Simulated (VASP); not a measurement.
Write the native input for VASP 6.6.1 that does the following.

```
Task                   : single point
Functional             : PBE
Potentials or basis    : VASP PAW PBE potentials, release 64 (Ra_sv, Se)
Cutoff                 : 500 eV
k mesh                 : 6 × 6 × 6
Occupations            : gaussian, width 0.05 eV
Spin                   : no spin polarisation
Dipole correction      : no
Further INCAR settings : ALGO = Normal; EDIFF = 1e-06; NBANDS = 15
```

The structure of RaSe lies in POSCAR:

```
RaSe
1.0
    0.0000000000      3.6940926976      3.6940926976
    3.6940926976      0.0000000000      3.6940926976
    3.6940926976      3.6940926976      0.0000000000
Ra Se
1 1
Direct
    0.0000000000      0.0000000000      0.0000000000
    0.2500000000      0.2500000000      0.2500000000
```

One way to write it, as run:

INCAR

```
ALGO = Normal
EDIFF = 1E-6
ENCUT = 500
GGA = PE
GGA_COMPAT = F
ISIF = 2
ISMEAR = 0
LASPH = T
LCHARG = T
LELF = T
LREAL = F
LVHAR = T
LWAVE = F
NBANDS = 15
NELM = 120
PREC = Accurate
SIGMA = 0.05
```

KPOINTS

```
k-points
0
Gamma
  6 6 6
```

Potentials or basis: VASP PAW PBE potentials, release 64 (Ra_sv, Se).

Command:

```sh
$ cat potpaw_PBE.64/Ra_sv/POTCAR potpaw_PBE.64/Se/POTCAR > POTCAR
$ mpirun -np 1 vasp_std > vasp.out
```

Results of the run:

```yaml
Pressure: 1.4 GPa
Band_gap_on_the_k_mesh: 2.03 eV (least direct gap 2.74 eV)
```

Caveat: spin-orbit coupling is left out, which moves the levels of the heavy elements.

It took 54 s on 1 thread of Intel(R) Xeon(R) Platinum 8259CL CPU @ 2.50GHz (Skylake/Cascade Lake), on a shared host, peak memory 0.26 GiB.
